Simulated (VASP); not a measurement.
Ni, 1 atom in the cell. The structure is tetragonal, space group I4/mmm (No. 139). Conventional cell: a = 2.457 Å, b = 2.457 Å, c = 3.440 Å, α = 90.00°, β = 90.00°, γ = 90.00°. Ni (site symmetry 4/mmm) has 12 Ni at 2.45 to 2.46 Å within 3.2 Å.  This cell differs from its parent crystal: cell strained by -1.0% along z.

| Quantity | Value |
| --- | --- |
| Program | VASP 6.6.1 |
| Task | single point |
| Functional | LAK |
| Potentials or basis | VASP PAW PBE potentials, release 64 (Ni) |
| Cutoff | 680 eV |
| k mesh | 26 × 26 × 26 |
| Occupations | gaussian, width 0.04 eV |
| Spin | collinear spin, ferromagnetic start |
| Starting moments | [1.0] μB |
| Tolerance level | screening |
| Purpose | energy |
| Further INCAR settings | ALGO = Normal; EDIFF = 1e-06 |

Potentials or basis: VASP PAW PBE potentials, release 64 (Ni).

Launch:

```console
$ cat potpaw_PBE.64/Ni/POTCAR > POTCAR
$ mpirun -np 2 vasp_std > vasp.out
```

Hardware: 2 MPI ranks on Intel(R) Xeon(R) 6975P-C (Granite Rapids), on a shared host.

How long does it take, and how much memory?

Wall time 12 min on 2 MPI ranks on Intel(R) Xeon(R) 6975P-C (Granite Rapids) (shared host), peak memory 0.43 GiB a rank. Counts: scf iterations 20, k points 1330.
